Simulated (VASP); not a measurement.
# MnB31P32 (a cell with a defect) in VASP: single point with PBEsol

Aim: the single point of MnB31P32 (a cell with a defect) with PBEsol.

Program: VASP 6.6.1. These are calculated values, not measurements. Logs are shortened: lines on timing, memory, paths and dates and some standing lists are left out, and cuts for length are marked.

## 1. The cell of the first run

The cell holds a defect, 64 atoms: a = 9.040 Å, b = 9.040 Å, c = 9.040 Å, α = 90.00°, β = 90.00°, γ = 90.00°.

## 2. Single point, PBEsol, collinear spin, ferromagnetic start

File INCAR:

```
PREC = Accurate
ENCUT = 420
EDIFF = 1E-6
ISMEAR = -1
SIGMA = 0.05
LREAL = Auto
LASPH = T
NELM = 200
ALGO = Normal
ISIF = 2
LWAVE = F
LCHARG = T
ISPIN = 2
MAGMOM = 0 0 0 0 0 0 0 0 0 0 0 0 0 0 0 0 0 0 0 0 0 0 0 0 0 0 0 0 0 0 0 6 0 0 0 0 0 0 0 0 0 0 0 0 0 0 0 0 0 0 0 0 0 0 0 0 0 0 0 0 0 0 0 0
LORBIT = 11
LMAXMIX = 4
GGA = PS
LELF = T
LVHAR = T
NBANDS = 175
ISYM = 0
GGA_COMPAT = F
```

File KPOINTS:

```
Automatic mesh
0
Gamma
  1 1 1
  0.25 0.25 0.25
```

File POSCAR:

```
MnB31P32
1.0
    9.0403780000      0.0000000000      0.0000000000
    0.0000000000      9.0403780000      0.0000000000
    0.0000000000      0.0000000000      9.0403780000
B Mn P
31 1 32
Direct
    0.0002560000      0.9999800000      0.0001270000
    0.0000260000      0.9997230000      0.5009200000
    0.9999940000      0.5007490000      0.9998830000
    0.0001640000      0.4998800000      0.5000490000
    0.5010350000      0.9997280000      0.9999070000
    0.5001810000      0.9998770000      0.5000520000
    0.5001720000      0.4998900000      0.0000430000
    0.2503060000      0.2499590000      0.0004030000
    0.2468000000      0.2464890000      0.4996610000
    0.2503080000      0.7497110000      0.0001020000
    0.2476360000      0.7525580000      0.5014450000
    0.7500050000      0.2500300000      0.0000760000
    0.7529430000      0.2472440000      0.5013620000
    0.7501210000      0.7497860000      0.0000890000
    0.7530720000      0.7527670000      0.5005300000
    0.2502970000      0.0001620000      0.2502010000
    0.2502700000      0.9998600000      0.7498930000
    0.2467580000      0.4994590000      0.2466480000
    0.2475410000      0.5011650000      0.7528570000
    0.7500120000      0.9998660000      0.2501560000
    0.7500970000      0.9999070000      0.7499890000
    0.7529140000      0.5011860000      0.2474900000
    0.7530240000      0.5003480000      0.7529220000
    0.0004820000      0.2499940000      0.2501600000
    0.0001890000      0.2500210000      0.7499180000
    0.0001970000      0.7497190000      0.2501900000
    0.0001920000      0.7498150000      0.7499640000
    0.4997800000      0.2465120000      0.2467140000
    0.5014520000      0.2472990000      0.7527930000
    0.5015050000      0.7526080000      0.2474580000
    0.5006750000      0.7527960000      0.7529940000
    0.4989350000      0.4986940000      0.4987900000
    0.1256540000      0.1253320000      0.1255580000
    0.1240780000      0.1237890000      0.6252190000
    0.1240260000      0.6250420000      0.1239410000
    0.1250950000      0.6249740000      0.6252100000
    0.6253330000      0.1237800000      0.1239670000
    0.6252930000      0.1248150000      0.6251900000
    0.6253230000      0.6249880000      0.1249930000
    0.6337640000      0.6335170000      0.6336670000
    0.3756840000      0.3753670000      0.1251280000
    0.3659390000      0.3656980000      0.6342690000
    0.3752780000      0.8768010000      0.1238810000
    0.3760760000      0.8753800000      0.6256620000
    0.8770760000      0.3750080000      0.1238940000
    0.8756750000      0.3757500000      0.6256560000
    0.8753760000      0.8750620000      0.1254870000
    0.8766620000      0.8763800000      0.6254560000
    0.3756630000      0.1249280000      0.3755580000
    0.3752570000      0.1236820000      0.8769560000
    0.3659540000      0.6340300000      0.3657960000
    0.3760520000      0.6254770000      0.8755780000
    0.8771040000      0.1236520000      0.3751220000
    0.8753210000      0.1253450000      0.8752300000
    0.8757020000      0.6254760000      0.3759340000
    0.8766670000      0.6253040000      0.8765420000
    0.1252340000      0.3753620000      0.3755540000
    0.1240010000      0.3749700000      0.8770090000
    0.1240030000      0.8767580000      0.3751820000
    0.1256150000      0.8750390000      0.8752520000
    0.6344180000      0.3656470000      0.3658890000
    0.6257660000      0.3757550000      0.8755520000
    0.6257620000      0.8753780000      0.3759360000
    0.6256150000      0.8763840000      0.8766060000
```

Potentials or basis: VASP PAW PBE potentials, release 64 (B, Mn_pv, P).

Run with:

```console
> cat potpaw_PBE.64/B/POTCAR potpaw_PBE.64/Mn_pv/POTCAR potpaw_PBE.64/P/POTCAR > POTCAR
> mpirun -np 1 vasp_std > vasp.out
```

OUTCAR:

```text
PREC = Accurate
   ENCUT = 420
   EDIFF = 1E-6
   ISMEAR = -1
   LREAL = Auto
   LASPH = T
   NELM = 200
   ISIF = 2
   ISPIN = 2
   LORBIT = 11
   GGA = PS
   ISYM = 0

 ion  position               nearest neighbor table
   1  0.000  1.000  0.000-  47 1.96  60 1.96  54 1.96  33 1.96
   2  0.000  1.000  0.501-  48 1.94  34 1.94  53 1.95  59 1.95
   3  1.000  0.501  1.000-  56 1.94  35 1.94  58 1.95  45 1.95
   4  0.000  0.500  0.500-  57 1.95  55 1.95  46 1.95  36 1.96
   5  0.501  1.000  1.000-  64 1.94  37 1.94  43 1.95  50 1.95
   6  0.500  1.000  0.500-  49 1.95  63 1.95  44 1.95  38 1.96
[... 56 lines left out ...]
  63  0.626  0.875  0.376-   6 1.95  20 1.95  15 1.96  30 1.96
  64  0.626  0.876  0.877-   5 1.94  31 1.94  14 1.96  21 1.96

IMPORTANT INFORMATION: All symmetrisations will be switched off!
NOSYMM: (Re-)initialisation of all symmetry stuff for point group C_1.

----------------------------------------------------------------------------------------

                                     Primitive cell

  volume of cell :     738.8559

  direct lattice vectors                    reciprocal lattice vectors
     9.040378000  0.000000000  0.000000000     0.110614844  0.000000000  0.000000000
     0.000000000  9.040378000  0.000000000     0.000000000  0.110614844  0.000000000
     0.000000000  0.000000000  9.040378000     0.000000000  0.000000000  0.110614844

  length of vectors
     9.040378000  9.040378000  9.040378000     0.110614844  0.110614844  0.110614844

  position of ions in fractional coordinates (direct lattice)
     0.000256000  0.999980000  0.000127000
     0.000026000  0.999723000  0.500920000
     0.999994000  0.500749000  0.999883000
     0.000164000  0.499880000  0.500049000
     0.501035000  0.999728000  0.999907000
     0.500181000  0.999877000  0.500052000
[... 56 lines left out ...]
     0.625762000  0.875378000  0.375936000
     0.625615000  0.876384000  0.876606000

  ion indices of the primitive-cell ions
   primitive index   ion index
                 1           1
                 2           2
                 3           3
                 4           4
                 5           5
                 6           6
[... 56 lines left out ...]
                63          63
                64          64

----------------------------------------------------------------------------------------

 KPOINTS: Automatic mesh

Automatic generation of k-mesh.
 Grid dimensions read from file:
 generate k-points for:    1    1    1

 Generating k-lattice:

  Cartesian coordinates                     Fractional coordinates (reciprocal lattice)
     0.110614844  0.000000000  0.000000000     1.000000000  0.000000000  0.000000000
     0.000000000  0.110614844  0.000000000     0.000000000  1.000000000  0.000000000
     0.000000000  0.000000000  0.110614844     0.000000000  0.000000000  1.000000000

  Length of vectors
     0.110614844  0.110614844  0.110614844

  Shift w.r.t. Gamma in fractional coordinates (k-lattice)
     0.250000000  0.250000000  0.250000000

 Subroutine IBZKPT returns following result:
 ===========================================

 Found      4 irreducible k-points:

 Following reciprocal coordinates:
            Coordinates               Weight
  0.250000  0.250000  0.250000      2.000000
 -0.250000  0.250000  0.250000      2.000000
 -0.250000 -0.250000  0.250000      2.000000
  0.250000 -0.250000  0.250000      2.000000
   k-points           NKPTS =      4   k-points in BZ     NKDIM =      4   number of bands    NBANDS=    175
   number of dos      NEDOS =    301   number of ions     NIONS =     64
   total plane-waves  NPLWV = 216000
   dimension x,y,z NGX =    60 NGY =   60 NGZ =   60
   dimension x,y,z NGXF=   120 NGYF=  120 NGZF=  120
   ions per type =              31   1  32
   NGX,Y,Z   is equivalent  to a cutoff of  11.03, 11.03, 11.03 a.u.
   NGXF,Y,Z  is equivalent  to a cutoff of  22.07, 22.07, 22.07 a.u.
 SYSTEM =  unknown system
   PREC   = accura    normal or accurate (medium, high low for compatibility)
   ISTART =      0    job   : 0-new  1-cont  2-samecut
   ICHARG =      2    charge: 1-file 2-atom 10-const
   ISPIN  =      2    spin polarized calculation?
   LNONCOLLINEAR =      F non collinear calculations
   LSORBIT =      F    spin-orbit coupling
   LASPH  =      T    aspherical Exc in radial PAW
   ENCUT  =  420.0 eV  30.87 Ry    5.56 a.u.  15.11 15.11 15.11*2*pi/ulx,y,z
   NELM   =    200;   NELMIN=  2; NELMDL= -5     # of ELM steps
   EDIFF  = 0.1E-05   stopping-criterion for ELM
   LREAL  =      T    real-space projection
   EDIFFG = 0.1E-04   stopping-criterion for IOM
   NSW    =      0    number of steps for IOM
   IBRION =     -1    ionic relax: 0-MD 1-quasi-New 2-CG
   NFREE  =      0    steps in history (QN), initial steepest desc. (CG)
   ISIF   =      2    stress and relaxation
   ISYM   =      0    0-nonsym 1-usesym 2-fastsym
   POTIM  = 0.5000    time-step for ionic-motion
   TEBEG  =    0.0;   TEEND  =   0.0 temperature during run
   PSTRESS=    0.0 pullay stress
   NELECT =     266.0000    total number of electrons
   NUPDOWN=      -1.0000    fix difference up-down
   EMIN   =  10.00;   EMAX   =-10.00  energy-range for DOS
   EFERMI =   0.00;   METHOD = LEGACY
   ISMEAR =    -1;   SIGMA  =   0.05  broadening in eV -4-tet -1-fermi 0-gaus
   EFERMI_NEDOS =   21; number of points for ismear=-14 and -15
   IALGO  =     38    algorithm
   IMIX   =      4    mixing-type and parameters
     AMIX     =   0.40;   BMIX     =  1.00
     AMIX_MAG =   1.60;   BMIX_MAG =  1.00
  volume/ion in A,a.u.               =      11.54        77.91
  Fermi-wavevector in a.u.,A,eV,Ry     =   1.164614  2.200802 18.453942  1.356326
  Thomas-Fermi vector in A             =   2.301150
   LORBIT       =     11    0 simple, 1 ext, 2 COOP (PROOUT), +10 PAW based schemes
   GGA     = PS    functional components
   LHFCALC =     F    Hartree Fock is set to
   AEXX    =    0.0000 exact exchange contribution
   IVDW    =     0    specifies the selected vdW correction
   LEPSILON=     F    determine dielectric tensor
   LRPA    =     F    only Hartree local field effects (RPA)
 spin polarized calculation
  energy-cutoff  :      420.00
  volume of cell :      738.86
 maximum number of plane-waves:     14441
   NGX = 31   NGY = 31   NGZ = 31

 number of electron     266.0000038 magnetization       0.0004218

 number of electron     266.0000038 magnetization      -0.0000711

 Free energy of the ion-electron system (eV)
  ---------------------------------------------------
  ext. energy  EPLUGINS =         0.00000000
  ---------------------------------------------------
  free energy    TOTEN  =      -437.35788132 eV

  energy without entropy =     -437.35773026  energy(sigma->0) =     -437.35780579

 E-fermi :   8.0970     XC(G=0): -11.1510

 val. band max:        7.5849042323   @ k =  -0.2500  -0.2500   0.2500
 cond. band min:       8.5705029736   @ k =   0.2500  -0.2500   0.2500
 fundamental gap:      0.9855987413
 Fermi energy:         8.0970310523

 spin component 1

 k-point     1 :       0.2500    0.2500    0.2500
  band No.  band energies     occupation
      1     -39.1082      1.00000
      2     -39.1073      1.00000
      3     -39.0836      1.00000
      4      -7.7004      1.00000
      5      -6.9863      1.00000
      6      -6.9862      1.00000
[... 581 lines left out ...]
    144      10.5696      0.00000
    145      10.5751      0.00000
 Fermi energy:         8.0970310523

 spin component 2

 k-point     1 :       0.2500    0.2500    0.2500
  band No.  band energies     occupation
      1     -39.1083      1.00000
      2     -39.1074      1.00000
      3     -39.0837      1.00000
      4      -7.7004      1.00000
      5      -6.9863      1.00000
      6      -6.9862      1.00000
[... 581 lines left out ...]
    144      10.5696      0.00000
    145      10.5751      0.00000
 [bands above 145 left out]

------------------------ aborting loop because EDIFF is reached ----------------------------------------

  FORCE on cell =-STRESS in cart. coord.  units (eV):
  Direction    XX          YY          ZZ          XY          YZ          ZX
  --------------------------------------------------------------------------------------
  -------------------------------------------------------------------------------------
  Total        9.6086806      9.6059298      9.6114028     -0.4808724     -0.4833162     -0.4850091
  in kB       20.8360107     20.8300457     20.8419135     -1.0427512     -1.0480504     -1.0517215
  external PRESSURE =      20.8359900 kB  Pullay stress =       0.0000000 kB

 VOLUME and BASIS-vectors are now :
 -----------------------------------------------------------------------------
  energy-cutoff  :      420.00
  volume of cell :      738.86
      direct lattice vectors                 reciprocal lattice vectors
     9.040378000  0.000000000  0.000000000     0.110614844  0.000000000  0.000000000
     0.000000000  9.040378000  0.000000000     0.000000000  0.110614844  0.000000000
     0.000000000  0.000000000  9.040378000     0.000000000  0.000000000  0.110614844

 POSITION                                       TOTAL-FORCE (eV/Angst)
 -----------------------------------------------------------------------------------
      0.00231      9.04020      0.00115         0.042147      0.041230      0.042747
      0.00024      9.03787      4.52851         0.056044      0.054182     -0.105747
      9.04032      4.52696      9.03932         0.055525     -0.105920      0.057302
      0.00148      4.51910      4.52063         0.045994      0.053109      0.057326
      4.52955      9.03792      9.03954        -0.105532      0.056791      0.055438
      4.52183      9.03927      4.52066         0.054774      0.043740      0.056689
[... 56 lines left out ...]
      5.65713      7.91375      3.39860        -0.083787     -0.055759     -0.065849
      5.65580      7.92284      7.92485         0.048740     -0.014731     -0.018452
 -----------------------------------------------------------------------------------
    total drift:                                0.006687     -0.006008      0.002327

  FREE ENERGIE OF THE ION-ELECTRON SYSTEM (eV)
  ---------------------------------------------------
  free  energy   TOTEN  =      -437.3578813211 eV

  energy  without entropy=     -437.3577302555  energy(sigma->0) =     -437.35780579

 total charge

# of ion       s       p       d       tot
------------------------------------------
    1        0.666   1.278   0.000   1.943
    2        0.673   1.306   0.000   1.979
    3        0.673   1.306   0.000   1.979
    4        0.667   1.286   0.000   1.953
    5        0.673   1.306   0.000   1.979
    6        0.667   1.286   0.000   1.953
[... 56 lines left out ...]
   63        0.990   1.575   0.000   2.565
   64        0.991   1.582   0.000   2.573
--------------------------------------------------
tot         52.986  96.685   5.575 155.246

 magnetization (x)

# of ion       s       p       d       tot
------------------------------------------
    1       -0.000  -0.000   0.000  -0.000
    2        0.000   0.000   0.000   0.000
    3        0.000   0.000   0.000   0.000
    4        0.000   0.000   0.000   0.000
    5        0.000   0.000   0.000   0.000
    6        0.000   0.000   0.000   0.000
[... 56 lines left out ...]
   63        0.000   0.000   0.000   0.000
   64        0.000   0.000   0.000   0.000
--------------------------------------------------
tot          0.000   0.000  -0.000  -0.000
```

Run time: 40 min. Hardware: 1 thread of Intel Xeon 8259CL, shared host; peak memory 0.96 GiB.

Results:

```yaml
Free_energy: -437.3579 eV
Pressure: 2.1 GPa
Largest_force: 0.286 eV/Å
Band_gap_on_the_k_mesh: 0.99 eV
Net_moment: 0.00 μB per cell
Valence_electrons_inside_the_program's_atomic_spheres: B 1.94, 1.98, 1.95, 1.96 (each value once); Mn 12.38; P 2.57, 2.60, 2.56 (each value once)
```

Forces in eV/Å, atoms in the order of the input:
```
B    0.042  0.041  0.043
B    0.056  0.054 -0.106
B    0.056 -0.106  0.057
B    0.046  0.053  0.057
B   -0.106  0.057  0.055
B    0.055  0.044  0.057
B    0.057  0.053  0.047
B    0.057  0.061  0.028
B    0.110  0.112 -0.031
B    0.062  0.070  0.041
B    0.018  0.096 -0.070
B    0.069  0.063  0.045
B    0.095  0.022 -0.058
B    0.051  0.052  0.052
B    0.030  0.031 -0.078
B    0.057  0.031  0.058
B    0.068  0.046  0.069
B    0.110 -0.031  0.110
B    0.026 -0.057  0.090
B    0.069  0.044  0.066
B    0.050  0.050  0.051
B    0.094 -0.059  0.023
B    0.034 -0.076  0.032
B    0.030  0.058  0.060
B    0.044  0.063  0.067
B    0.043  0.070  0.064
B    0.050  0.049  0.053
B   -0.030  0.109  0.109
B   -0.057  0.021  0.093
B   -0.063  0.094  0.022
B   -0.080  0.029  0.029
Mn   0.168  0.155  0.173
P   -0.050 -0.049 -0.052
P   -0.102 -0.101  0.044
P   -0.093  0.041 -0.098
P   -0.037 -0.035 -0.036
P    0.042 -0.096 -0.100
P   -0.037 -0.039 -0.037
P   -0.038 -0.035 -0.038
P   -0.083 -0.083 -0.084
P   -0.058 -0.057 -0.060
P   -0.036 -0.038  0.018
P    0.039 -0.090 -0.011
P   -0.065 -0.055 -0.084
P   -0.086  0.034 -0.016
P   -0.054 -0.064 -0.088
P   -0.054 -0.054 -0.054
P   -0.013 -0.013  0.052
P   -0.056 -0.058 -0.056
P    0.039 -0.013 -0.086
P   -0.043  0.031 -0.040
P   -0.066 -0.086 -0.056
P   -0.089 -0.009  0.041
P   -0.047 -0.057 -0.050
P   -0.059 -0.086 -0.064
P   -0.017  0.047 -0.019
P   -0.060 -0.058 -0.057
P   -0.016  0.035 -0.085
P   -0.008 -0.089  0.042
P   -0.057 -0.050 -0.054
P    0.017 -0.037 -0.041
P   -0.090 -0.064 -0.054
P   -0.084 -0.056 -0.066
P    0.049 -0.015 -0.018
```

Levels at points of the mesh, in eV from the valence-band top:
Spin up:
| k point | band 131 | band 132 | band 133 | band 134 | band 135 | band 136 |
| --- | --- | --- | --- | --- | --- | --- |
| (0.25, 0.25, 0.25) | -0.56 | 0.00 | 0.00 | 1.01 | 1.36 | 1.36 |
Spin down:
```tsv
k point	band 129	band 130	band 131	band 132	band 133	band 134	band 135	band 136	band 137	band 138
(0.25, 0.25, 0.25)	-1.16	-0.56	-0.56	0.00	0.00	1.01	1.36	1.36	1.73	1.85
```

Caveat: the moments typed at the start vanished in this run; the PAW data sets were made with another functional, which shifts forces and pressure a little.
